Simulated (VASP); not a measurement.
A run of VASP 6.6.1 is set up as follows.

INCAR

```
ALGO = Normal
EDIFF = 1E-6
EDIFFG = -0.002
ENCUT = 520
GGA = CA
IBRION = 2
ISIF = 2
ISMEAR = 0
KPAR = 4
LASPH = True
LCHARG = False
LREAL = False
LWAVE = False
NELM = 100
NSW = 80
PREC = Accurate
SIGMA = 0.01
```

File KPOINTS:

```
k-points
0
Gamma
  8 8 4
```

File POSCAR:

```
GaAs
1.0
    3.9974867661      0.0000000000      0.0000000000
   -1.9987433830      3.4619250907      0.0000000000
    0.0000000000      0.0000000000      9.7918028304
Ga As
3 3
Direct
    0.0000000000      0.0000000000      0.0000000000
    0.3333333300      0.6666666700      0.3333333300
    0.6666666700      0.3333333300      0.6666666700
    0.0000000000      0.0000000000      0.2500000000
    0.3333333300      0.6666666700      0.5833333300
    0.6666666700      0.3333333300      0.9166666700
```

Potentials or basis: VASP PAW LDA potentials, release 64 (Ga_d, As).

The run is started by

```bash
$ cat potpaw_LDA.64/Ga_d/POTCAR potpaw_LDA.64/As/POTCAR > POTCAR
$ mpirun -np 4 vasp_std > vasp.out
```

(1) Estimate the energy gained by relaxing.

(2) What does it give for the band gap on the k mesh?

Results:

(1) 0.0 meV/atom.

(2) 0.33 eV.

Caveat: semilocal functionals underestimate gaps, and a narrow one can read as zero.

Time and hardware: the LDA relaxation behind this (6 atoms in its input) needed 62 s on 4 MPI ranks of virtual AMD Turin. The host was shared, so the time is rough.
